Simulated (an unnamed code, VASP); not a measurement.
# Two plane-wave programs on Bi

```
CELL_PARAMETERS angstrom
2.26750 1.30914 3.93800
-2.26750 1.30914 3.93800
0.00000 -2.61828 3.93800
ATOMIC_POSITIONS crystal
Bi 0.23400 0.23400 0.23400
Bi 0.76600 0.76600 0.76600
```

Alike in both runs: task relaxation of cell and atoms; functional PBEsol; k mesh 12 × 12 × 12; occupations gaussian, width 0.1 eV; no spin polarisation.

|  | VASP | unnamed code |
| --- | --- | --- |
| version | VASP 6.6.1 | unnamed code |
| potentials or method | VASP PAW PBE potentials, release 64 (Bi_d) | scalar-relativistic, plane waves, PAW |
| plane-wave cutoff (eV) | 600 | 420 |
| valence electrons in the cell | 30 | 30 |

```csv
,VASP,unnamed code,unnamed code less VASP
"gap on the k mesh at the Fermi level, each at its own relaxed structure (eV)",none,none,-
relaxed volume (Å³/atom),34.41,34.43,+0.025
relaxed length of the cell vector where the two differ most in proportion (Å),4.678,4.681,+0.0026
```

VASP's potentials were made for PBE, not for PBEsol. A gap of «none» marks a metal or a gap that the smearing closes.

Spin-orbit coupling is off throughout.

Time and hardware:

- unnamed code: 81 s of wall time on 1 thread of an Arm Neoverse V2, started by `dft run input.yaml --threads 1 --pin off --max-ram 3072MiB --backend cpu --events-out ev --progress --plain --runs-dir out`.

Each time is that of a single run on a shared host, so it is rough. The unnamed code's time covers its whole relaxation, of 6 steps. The unnamed code was a development build.
